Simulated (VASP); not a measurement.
RbCl: electric field gradients with PBEsol

RbCl:

```
Rb Cl
1.0
     0.00000    3.28650    3.28650
     3.28650    0.00000    3.28650
     3.28650    3.28650    0.00000
Rb Cl
1 1
Direct
  0.00000 0.00000 0.00000
  0.50000 0.50000 0.50000
```

This cell differs from its parent crystal: volume scaled by 0.98.

```yaml
Program: VASP 6.6.1
Task: electric field gradients
Functional: PBEsol
Potentials_or_basis: VASP PAW PBE potentials, release 64 (Rb_sv, Cl)
Cutoff: 400 eV
k_mesh: 8 × 8 × 8
Occupations: fermi-dirac, width 0.02 eV
Spin: no spin polarisation
Dipole_correction: no
Further_INCAR_settings: ALGO = Normal; EDIFF = 1e-08; NBANDS = 15
```

```
Pressure               : -0.2 GPa
Band gap on the k mesh : 4.85 eV, direct
```

Levels at points of the mesh, in eV from the valence-band top:
| k point | band 4 | band 5 | band 6 | band 7 | band 8 | band 9 | band 10 | band 11 | band 12 | band 13 |
| --- | --- | --- | --- | --- | --- | --- | --- | --- | --- | --- |
| (0.00, 0.00, 0.00) | -7.93 | -7.93 | 0.00 | 0.00 | 0.00 | 4.85 | 7.91 | 7.91 | 7.91 | 8.89 |
| (0.50, 0.00, 0.00) | -7.94 | -7.90 | -0.90 | -0.35 | -0.35 | 7.61 | 7.88 | 10.10 | 10.10 | 11.27 |
| (0.50, 0.50, 0.00) | -8.03 | -8.03 | -0.33 | -0.10 | -0.10 | 6.08 | 7.96 | 9.58 | 10.01 | 10.33 |

It took 51 s on 1 thread of Intel Xeon 8259CL, on a shared host, peak memory 0.17 GiB.

Caveat: without QUAD_EFG the Cq values of the log hold for a quadrupole moment of 1 mb, not for the nuclei; the PAW data sets were made with another functional, which shifts forces and pressure a little. A k mesh can miss the band edges.
